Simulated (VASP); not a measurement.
# VN (Fm-3m) in VASP: notebook

Runs on VN. Level: PBE. Tasks: single point.

All numbers are computed with VASP 6.6.1; they aren't measurements. Logs are shortened: lines on timing, memory, paths and dates and some standing lists are left out, and cuts for length are marked.

### Step 1. The cell of the first run

The structure is cubic, space group Fm-3m (No. 225). Conventional cell: a = 4.125 Å, b = 4.125 Å, c = 4.125 Å, α = 90.00°, β = 90.00°, γ = 90.00°. V (site symmetry m-3m) has 6 N at 2.06 Å within 2.7 Å. N (site symmetry m-3m) has 6 V at 2.06 Å within 2.7 Å.

### Step 2. Single point, PBE, collinear spin, ferromagnetic start

INCAR

```
SYSTEM = VN
  ALGO = Normal
  EDIFF = 1E-6
  ENCUT = 600
  GGA = PE
  GGA_COMPAT = .FALSE.
  ISIF = 2
  ISMEAR = 1
  ISPIN = 2
  LASPH = .TRUE.
  LCHARG = .FALSE.
  LMAXMIX = 4
  LORBIT = 11
  LREAL = .FALSE.
  LWAVE = .FALSE.
  MAGMOM = 0.3 0
  NBANDS = 20
  NELM = 200
  PREC = Accurate
  SIGMA = 0.31
```

KPOINTS

```
k-points
0
G
  6 6 6
  0 0 0
```

POSCAR

```
VN
1.0
    0.0000000000      2.0624650000      2.0624650000
    2.0624650000      0.0000000000      2.0624650000
    2.0624650000      2.0624650000      0.0000000000
V N
1 1
Direct
    0.0000000000      0.0000000000      0.0000000000
    0.5000000000      0.5000000000      0.5000000000
```

Potentials or basis: VASP PAW PBE potentials, release 64 (V_sv, N).

Launch:

```bash
$ cat potpaw_PBE.64/V_sv/POTCAR potpaw_PBE.64/N/POTCAR > POTCAR
$ mpirun -np 1 vasp_std > vasp.out
```

OUTCAR:

```text
SYSTEM = VN
   EDIFF = 1E-6
   ENCUT = 600
   GGA = PE
   ISIF = 2
   ISMEAR = 1
   ISPIN = 2
   LASPH = .TRUE.
   LORBIT = 11
   LREAL = .FALSE.
   NELM = 200
   PREC = Accurate

 ion  position               nearest neighbor table
   1  0.000  0.000  0.000-   2 2.06   2 2.06   2 2.06   2 2.06   2 2.06   2 2.06
   2  0.500  0.500  0.500-   1 2.06   1 2.06   1 2.06   1 2.06   1 2.06   1 2.06

  LATTYP: Found a face centered cubic cell.
 ALAT       =     4.1249300000

  Lattice vectors:

 A1 = (   0.0000000000,   2.0624650000,   2.0624650000)
 A2 = (   2.0624650000,   0.0000000000,   2.0624650000)
 A3 = (   2.0624650000,   2.0624650000,   0.0000000000)

Analysis of symmetry for initial positions (statically):
=====================================================================
 Subroutine PRICEL returns:
 Original cell was already a primitive cell.

 Routine SETGRP: Setting up the symmetry group for a
 face centered cubic supercell.

 Subroutine GETGRP returns: Found 48 space group operations
 (whereof 48 operations were pure point group operations)
 out of a pool of 48 trial point group operations.

The static configuration has the point symmetry O_h .

Analysis of symmetry for dynamics (positions and initial velocities):
=====================================================================
 Subroutine PRICEL returns:
 Original cell was already a primitive cell.

 Routine SETGRP: Setting up the symmetry group for a
 face centered cubic supercell.

 Subroutine GETGRP returns: Found 48 space group operations
 (whereof 48 operations were pure point group operations)
 out of a pool of 48 trial point group operations.

The dynamic configuration has the point symmetry O_h .

Analysis of structural, dynamic, and magnetic symmetry:
=====================================================================
 Subroutine PRICEL returns:
 Original cell was already a primitive cell.

 Routine SETGRP: Setting up the symmetry group for a
 face centered cubic supercell.

 Subroutine GETGRP returns: Found 48 space group operations
 (whereof 48 operations were pure point group operations)
 out of a pool of 48 trial point group operations.

The overall configuration has the point symmetry O_h .

 Subroutine INISYM returns: Found 48 space group operations
 (whereof 48 operations are pure point group operations),
 and found     1 'primitive' translations

----------------------------------------------------------------------------------------

                                     Primitive cell

  volume of cell :      17.5465

  direct lattice vectors                    reciprocal lattice vectors
     0.000000000  2.062465000  2.062465000    -0.242428356  0.242428356  0.242428356
     2.062465000  0.000000000  2.062465000     0.242428356 -0.242428356  0.242428356
     2.062465000  2.062465000  0.000000000     0.242428356  0.242428356 -0.242428356

  length of vectors
     2.916765975  2.916765975  2.916765975     0.419898230  0.419898230  0.419898230

  position of ions in fractional coordinates (direct lattice)
     0.000000000  0.000000000  0.000000000
     0.500000000  0.500000000  0.500000000

  ion indices of the primitive-cell ions
   primitive index   ion index
                 1           1
                 2           2

----------------------------------------------------------------------------------------

 KPOINTS: k-points

Automatic generation of k-mesh.
 Grid dimensions read from file:
 generate k-points for:    6    6    6

 Generating k-lattice:

  Cartesian coordinates                     Fractional coordinates (reciprocal lattice)
    -0.040404726  0.040404726  0.040404726     0.166666667  0.000000000  0.000000000
     0.040404726 -0.040404726  0.040404726     0.000000000  0.166666667  0.000000000
     0.040404726  0.040404726 -0.040404726     0.000000000  0.000000000  0.166666667

  Length of vectors
     0.069983038  0.069983038  0.069983038

  Shift w.r.t. Gamma in fractional coordinates (k-lattice)
     0.000000000  0.000000000  0.000000000

 Subroutine IBZKPT returns following result:
 ===========================================

 Found     16 irreducible k-points:

 Following reciprocal coordinates:
            Coordinates               Weight
  0.000000  0.000000  0.000000      1.000000
  0.166667  0.000000  0.000000      8.000000
  0.333333  0.000000  0.000000      8.000000
  0.500000  0.000000  0.000000      4.000000
  0.166667  0.166667  0.000000      6.000000
  0.333333  0.166667  0.000000     24.000000
[... 8 lines left out ...]
 -0.333333  0.333333  0.166667     24.000000
 -0.333333  0.500000  0.166667     12.000000
   k-points           NKPTS =     16   k-points in BZ     NKDIM =     16   number of bands    NBANDS=     20
   number of dos      NEDOS =    301   number of ions     NIONS =      2
   total plane-waves  NPLWV =  13824
   dimension x,y,z NGX =    24 NGY =   24 NGZ =   24
   dimension x,y,z NGXF=    48 NGYF=   48 NGZF=   48
   ions per type =               1   1
   NGX,Y,Z   is equivalent  to a cutoff of  13.68, 13.68, 13.68 a.u.
   NGXF,Y,Z  is equivalent  to a cutoff of  27.36, 27.36, 27.36 a.u.
 SYSTEM =  VN
   PREC   = accura    normal or accurate (medium, high low for compatibility)
   ISTART =      0    job   : 0-new  1-cont  2-samecut
   ICHARG =      2    charge: 1-file 2-atom 10-const
   ISPIN  =      2    spin polarized calculation?
   LNONCOLLINEAR =      F non collinear calculations
   LSORBIT =      F    spin-orbit coupling
   LASPH  =      T    aspherical Exc in radial PAW
   ENCUT  =  600.0 eV  44.10 Ry    6.64 a.u.   5.83  5.83  5.83*2*pi/ulx,y,z
   NELM   =    200;   NELMIN=  2; NELMDL= -5     # of ELM steps
   EDIFF  = 0.1E-05   stopping-criterion for ELM
   LREAL  =      F    real-space projection
[... 7 lines left out ...]
   TEBEG  =    0.0;   TEEND  =   0.0 temperature during run
   PSTRESS=    0.0 pullay stress
   NELECT =      18.0000    total number of electrons
   NUPDOWN=      -1.0000    fix difference up-down
   EMIN   =  10.00;   EMAX   =-10.00  energy-range for DOS
   EFERMI =   0.00;   METHOD = LEGACY
   ISMEAR =     1;   SIGMA  =   0.31  broadening in eV -4-tet -1-fermi 0-gaus
   EFERMI_NEDOS =   21; number of points for ismear=-14 and -15
   IALGO  =     38    algorithm
   IMIX   =      4    mixing-type and parameters
     AMIX     =   0.40;   BMIX     =  1.00
     AMIX_MAG =   1.60;   BMIX_MAG =  1.00
  volume/ion in A,a.u.               =       8.77        59.20
  Fermi-wavevector in a.u.,A,eV,Ry     =   1.651084  3.120096 37.090533  2.726077
  Thomas-Fermi vector in A             =   2.739923
   LORBIT       =     11    0 simple, 1 ext, 2 COOP (PROOUT), +10 PAW based schemes
   GGA     = PE    functional components
   LHFCALC =     F    Hartree Fock is set to
   AEXX    =    0.0000 exact exchange contribution
   IVDW    =     0    specifies the selected vdW correction
   LEPSILON=     F    determine dielectric tensor
   LRPA    =     F    only Hartree local field effects (RPA)
 spin polarized calculation
 Methfessel and Paxton  Order N= 1 SIGMA  =   0.31
  energy-cutoff  :      600.00
  volume of cell :       17.55
 maximum number of plane-waves:       596
   NGX = 11   NGY = 11   NGZ = 11

 number of electron      18.0000005 magnetization       0.4857662

 Free energy of the ion-electron system (eV)
  ---------------------------------------------------
  ext. energy  EPLUGINS =         0.00000000
  ---------------------------------------------------
  free energy    TOTEN  =       -19.26882373 eV

  energy without entropy =      -19.26546013  energy(sigma->0) =      -19.26770253

 E-fermi :  11.9482     XC(G=0): -13.5853

 val. band max:       11.9412071076   @ k =  -0.1667   0.1667   0.0000
 cond. band min:      11.9592597365   @ k =  -0.3333   0.3333   0.1667
 fundamental gap:      0.0180526289
 Fermi energy:        11.9481730023

 spin component 1

 k-point     1 :       0.0000    0.0000    0.0000
  band No.  band energies     occupation
      1     -53.6955      1.00000
      2     -27.3311      1.00000
      3     -27.3311      1.00000
      4     -27.3311      1.00000
      5      -6.0433      1.00000
      6       9.6999      1.00000
[... 12 lines left out ...]
     19      39.3824      0.00000
     20      39.3824      0.00000

 k-point     2 :       0.1667    0.0000    0.0000
  band No.  band energies     occupation
      1     -53.6776      1.00000
      2     -27.4551      1.00000
      3     -27.3427      1.00000
      4     -27.3427      1.00000
      5      -5.4989      1.00000
      6       7.2920      1.00000
[... 314 lines left out ...]
 k-point    16 :      -0.3333    0.5000    0.1667
  band No.  band energies     occupation
      1     -53.6000      1.00000
      2     -27.6813      1.00000
      3     -27.5550      1.00000
      4     -27.4997      1.00000
      5      -3.9120      1.00000
      6       5.3839      1.00000
[... 12 lines left out ...]
     19      35.7124      0.00000
     20      41.4385      0.00000
 Fermi energy:        11.9481730023

 spin component 2

 k-point     1 :       0.0000    0.0000    0.0000
  band No.  band energies     occupation
      1     -53.2100      1.00000
      2     -26.8505      1.00000
      3     -26.8504      1.00000
      4     -26.8504      1.00000
      5      -6.0097      1.00000
      6       9.6924      1.00000
[... 12 lines left out ...]
     19      39.5323      0.00000
     20      39.5323      0.00000

 k-point     2 :       0.1667    0.0000    0.0000
  band No.  band energies     occupation
      1     -53.1918      1.00000
      2     -26.9775      1.00000
      3     -26.8622      1.00000
      4     -26.8622      1.00000
      5      -5.4671      1.00000
      6       7.4143      1.00000
[... 314 lines left out ...]
 k-point    16 :      -0.3333    0.5000    0.1667
  band No.  band energies     occupation
      1     -53.1130      1.00000
      2     -27.2070      1.00000
      3     -27.0783      1.00000
      4     -27.0224      1.00000
      5      -3.8972      1.00000
      6       5.4699      1.00000
[... 12 lines left out ...]
     19      35.8656      0.00000
     20      41.4821      0.00000

------------------------ aborting loop because EDIFF is reached ----------------------------------------

  FORCE on cell =-STRESS in cart. coord.  units (eV):
  Direction    XX          YY          ZZ          XY          YZ          ZX
  --------------------------------------------------------------------------------------
  -------------------------------------------------------------------------------------
  Total        0.0374431      0.0374431      0.0374431      0.0000000      0.0000000      0.0000000
  in kB        3.4189483      3.4189483      3.4189483      0.0000000      0.0000000      0.0000000
  external PRESSURE =       3.4189483 kB  Pullay stress =       0.0000000 kB

 VOLUME and BASIS-vectors are now :
 -----------------------------------------------------------------------------
  energy-cutoff  :      600.00
  volume of cell :       17.55
      direct lattice vectors                 reciprocal lattice vectors
     0.000000000  2.062465000  2.062465000    -0.242428356  0.242428356  0.242428356
     2.062465000  0.000000000  2.062465000     0.242428356 -0.242428356  0.242428356
     2.062465000  2.062465000  0.000000000     0.242428356  0.242428356 -0.242428356

 POSITION                                       TOTAL-FORCE (eV/Angst)
 -----------------------------------------------------------------------------------
      0.00000      0.00000      0.00000        -0.000000     -0.000000     -0.000000
      2.06246      2.06246      2.06246         0.000000      0.000000      0.000000
 -----------------------------------------------------------------------------------
    total drift:                                0.000000     -0.000000     -0.000000

  FREE ENERGIE OF THE ION-ELECTRON SYSTEM (eV)
  ---------------------------------------------------
  free  energy   TOTEN  =       -19.2688237283 eV

  energy  without entropy=      -19.2654601345  energy(sigma->0) =      -19.26770253

 total charge

# of ion       s       p       d       tot
------------------------------------------
    1        2.238   6.276   3.150  11.665
    2        1.244   2.503   0.000   3.747
--------------------------------------------------
tot          3.481   8.780   3.150  15.411

 magnetization (x)

# of ion       s       p       d       tot
------------------------------------------
    1        0.003   0.003   0.463   0.468
    2       -0.001  -0.008   0.000  -0.009
--------------------------------------------------
tot          0.002  -0.006   0.463   0.459
```

Run time: 20 s. Hardware: 1 thread of Intel Xeon 8259CL, shared host; peak memory 0.15 GiB.

Results:

* Free energy: -19.2688 eV
* Pressure: 0.3 GPa
* Net moment: 0.49 μB per cell
* Site moments: V +0.47; N -0.01 μB
* Valence electrons inside the program's atomic spheres: V 11.66; N 3.75

Levels at points of the mesh, in eV from the Fermi level:
Spin up:
```tsv
k point	band 6	band 7	band 8	band 9	band 10	band 11	band 12	band 13
(0.00, 0.00, 0.00)	-2.25	-2.25	-2.25	-1.75	-1.75	-1.75	-0.61	-0.61
(0.50, 0.00, 0.00)	-8.95	-6.14	-6.14	0.35	0.35	1.25	4.87	4.87
(0.50, 0.50, 0.00)	-6.71	-4.00	-3.69	-3.69	0.36	0.95	0.95	2.53
```
Spin down:
```tsv
k point	band 6	band 7	band 8	band 9	band 10	band 11	band 12	band 13
(0.00, 0.00, 0.00)	-2.26	-2.26	-2.26	-1.27	-1.27	-1.27	-0.30	-0.30
(0.50, 0.00, 0.00)	-8.83	-6.02	-6.02	0.87	0.87	1.69	5.09	5.09
(0.50, 0.50, 0.00)	-6.65	-3.67	-3.67	-3.60	0.68	1.51	1.51	2.84
```

Caveat: the k points lie up to 0.44 Å⁻¹ apart; a moment this small can come from the mesh or the smearing. With open d or f shells a metallic result of PBE can be an artefact of self-interaction; +U or a hybrid may open a gap.

### Step 3. Single point, PBE, collinear spin, ferromagnetic start

INCAR

```
SYSTEM = VN
PREC = Accurate ; ENCUT = 600
EDIFF = 1E-6 ; ISMEAR = -1
SIGMA = 0.08617333262145177 ; LREAL = .FALSE.
LASPH = .TRUE. ; NELM = 200
ALGO = Normal ; ISIF = 2
LWAVE = .FALSE. ; LCHARG = .FALSE.
ISPIN = 2 ; MAGMOM = 0.3 0
LORBIT = 11 ; LMAXMIX = 4
GGA = PE ; NBANDS = 20
GGA_COMPAT = .FALSE.
```

KPOINTS

```
Automatic mesh
0
G
  6 6 6
  0 0 0
```

POSCAR is that of step 2.

Potentials or basis: VASP PAW PBE potentials, release 64 (V_sv, N).

Launch:

```bash
$ cat potpaw_PBE.64/V_sv/POTCAR potpaw_PBE.64/N/POTCAR > POTCAR
$ mpirun -np 1 vasp_std > vasp.out
```

Run time: 19 s. Hardware: 1 thread of Intel Xeon 8259CL, shared host; peak memory 0.15 GiB.

It converged, with:

```yaml
Free_energy: -19.2935 eV
Pressure: 0.2 GPa
Net_moment: 0.35 μB per cell
Site_moments: V +0.34; N -0.01 μB
Valence_electrons_inside_the_program's_atomic_spheres: V 11.66; N 3.75
```

Levels at points of the mesh, in eV from the Fermi level:
Spin up:
| k point | band 6 | band 7 | band 8 | band 9 | band 10 | band 11 | band 12 | band 13 |
| --- | --- | --- | --- | --- | --- | --- | --- | --- |
| (0.00, 0.00, 0.00) | -2.25 | -2.25 | -2.25 | -1.70 | -1.70 | -1.70 | -0.57 | -0.57 |
| (0.50, 0.00, 0.00) | -8.94 | -6.13 | -6.13 | 0.41 | 0.41 | 1.30 | 4.90 | 4.90 |
| (0.50, 0.50, 0.00) | -6.70 | -3.95 | -3.69 | -3.69 | 0.40 | 1.01 | 1.01 | 2.57 |
Spin down:
```tsv
k point	band 7	band 8	band 9	band 10	band 11	band 12
(0.00, 0.00, 0.00)	-2.26	-2.26	-1.35	-1.35	-1.35	-0.35
(0.50, 0.00, 0.00)	-6.05	-6.05	0.79	0.79	1.62	5.05
(0.50, 0.50, 0.00)	-3.68	-3.68	-3.66	0.63	1.42	1.42
```

Caveat: the k points lie up to 0.44 Å⁻¹ apart; a moment this small can come from the mesh or the smearing.
